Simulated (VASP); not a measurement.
Input of a VASP 6.6.1 run:

The input INCAR:

```
  PREC = Accurate
  ENCUT = 750
  EDIFF = 1E-6
  ISMEAR = 0
  SIGMA = 0.05
  LREAL = False
  LASPH = True
  NELM = 120
  ALGO = Normal
  ISIF = 2
  LWAVE = False
  LCHARG = False
  GGA = PE
  NBANDS = 13
  GGA_COMPAT = False
```

The input KPOINTS:

```
Automatic mesh
0
Gamma
  8 8 8
```

Contents of POSCAR:

```
Li2O
1.0
    0.0000000000      2.3129114561      2.3129114561
    2.3129114561      0.0000000000      2.3129114561
    2.3129114561      2.3129114561      0.0000000000
Li O
2 1
Direct
    0.2154980307      0.2730013129      0.2269986871
    0.7154980307      0.7730013129      0.7269986871
    0.0299323291     -0.0199548861      0.0199548861
```

Potentials or basis: VASP PAW PBE potentials, release 64 (Li_sv, O).

The run is started by

```sh
$ cat potpaw_PBE.64/Li_sv/POTCAR potpaw_PBE.64/O/POTCAR > POTCAR
$ mpirun -np 1 vasp_std > vasp.out
```

(1) What does it give for the largest force?

(2) Predict the pressure.

(3) Predict the band gap on the k mesh.

Answers

(1) 1.276 eV/Å.

(2) 3.0 GPa.

(3) 4.81 eV (least direct gap 5.09 eV).

Caveat: the cell differs from its parent crystal (atoms displaced along a vibrational mode); the cell stands under pressure; forces of over 1 eV/Å act on the atoms, so gaps and moduli don't describe the material at rest.

Run time: the PBE single point behind this (3 atoms in its input) took 1.7 min (wall time) on one MPI rank of Intel Xeon 8259CL. The host was shared with other jobs, which can slow a run.
